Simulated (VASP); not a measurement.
Set up this calculation in VASP 6.6.1, as the native input.

- Task: electric field gradients
- Functional: PBE
- Potentials or basis: VASP PAW PBE potentials, release 64 (Pd)
- Cutoff: 400 eV
- k mesh: 13 × 13 × 13, shifted
- Occupations: fermi-dirac, width 0.03 eV
- Spin: collinear spin, zero start
- Starting moments: [0.0] μB
- Dipole correction: no
- Further INCAR settings: ALGO = Normal; EDIFF = 1e-08; NBANDS = 15

The structure of Pd lies in POSCAR:

```
Pd
1.0
    2.6394352766      0.0000000000      0.0000000000
    0.0000000000      2.6394352766      0.0000000000
    0.0000000000      0.0000000000      2.5606494632
Pd
1
Direct
    0.0000000000      0.0000000000      0.0000000000
```

The input as run:

INCAR

```
ALGO = Normal
EDIFF = 1E-8
ENCUT = 400
GGA = PE
GGA_COMPAT = False
ISIF = 2
ISMEAR = -1
ISPIN = 2
LASPH = True
LCHARG = False
LEFG = True
LMAXMIX = 4
LORBIT = 11
LREAL = False
LWAVE = False
MAGMOM = 0
NBANDS = 15
NELM = 200
PREC = Accurate
SIGMA = 0.03
```

KPOINTS

```
Automatic mesh
0
Gamma
  13 13 13
  0.5 0.5 0.5
```

Potentials or basis: VASP PAW PBE potentials, release 64 (Pd).

Run with:

```sh
$ cat potpaw_PBE.64/Pd/POTCAR > POTCAR
$ mpirun -np 1 vasp_std > vasp.out
```

Results of the run:

The pressure is -0.1 GPa, the band gap on the k mesh is zero (filled and empty bands overlap) and the net moment is 0.00 μB per cell. The largest electric field gradient by atom is Pd +10.1 V/Å². The valence electrons inside the program's atomic spheres are Pd 9.35.

Caveat: the stress differs along the axes, from -3 to 5 GPa; without QUAD_EFG the Cq values of the log hold for a quadrupole moment of 1 mb, not for the nuclei.

Run time: 58 s on 1 thread of Intel Xeon 8481C, with other jobs on the host, peak memory 0.16 GiB.
